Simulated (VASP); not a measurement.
TmZn:

```xyz
4
Lattice="-3.5140 0.0000 -3.5140 0.0000 -3.5140 0.0000 -3.5140 0.0000 3.5140" Properties=species:S:1:pos:R:3 pbc="T T T"
Zn   -1.7570   -1.7570    1.7570
Zn   -1.7570   -1.7570   -1.7570
Tm    0.0000    0.0000    0.0000
Tm   -3.5140    0.0000    0.0000
```

Base run:

| Quantity | Value |
| --- | --- |
| Program | VASP 6.6.1 |
| Functional | PBEsol |
| Potentials or basis | VASP PAW PBE potentials, release 64 (Zn, Tm) |
| Cutoff | 520 eV |
| k mesh | 5 × 7 × 5 |
| Occupations | fermi-dirac, width 0.1 eV |
| Spin | collinear spin, ferromagnetic start |
| Starting moments | [0.0, 0.0, 2.0, 2.0] μB |
| Hubbard terms | Tm f U = 6.1 eV |

Its results: pressure -1.6 GPa; net moment -3.75 μB per cell; site moments Zn -0.00; Tm -1.82 μB.

Problem. The run is repeated on the same cell with these changes: spin from collinear spin, ferromagnetic start to collinear spin, antiferromagnetic start; moments at the start from [0.0, 0.0, 2.0, 2.0] to [0.0, 0.0, 2.0, -2.0]. What comes out?

Solution. Pressure -1.6 GPa; net moment 0.00 μB per cell; site moments Zn +0.00; Tm -1.80, +1.80 μB.

Caveats: the magnetic or orbital state may not be the lowest; the PAW data sets were made with another functional, which shifts forces and pressure a little; the antiferromagnetic order is the one typed at the start, and another may lie lower (at least some runs).

Timing: of two timed runs behind this (PBEsol+U single point; inputs of 4 atoms), the shorter took 16 min of wall time and the longer 20 min, on one MPI rank of Intel Xeon 6975P-C (Granite Rapids). Launch command: `mpirun -np 1 vasp_std > vasp.out`. The hosts were shared with other jobs.
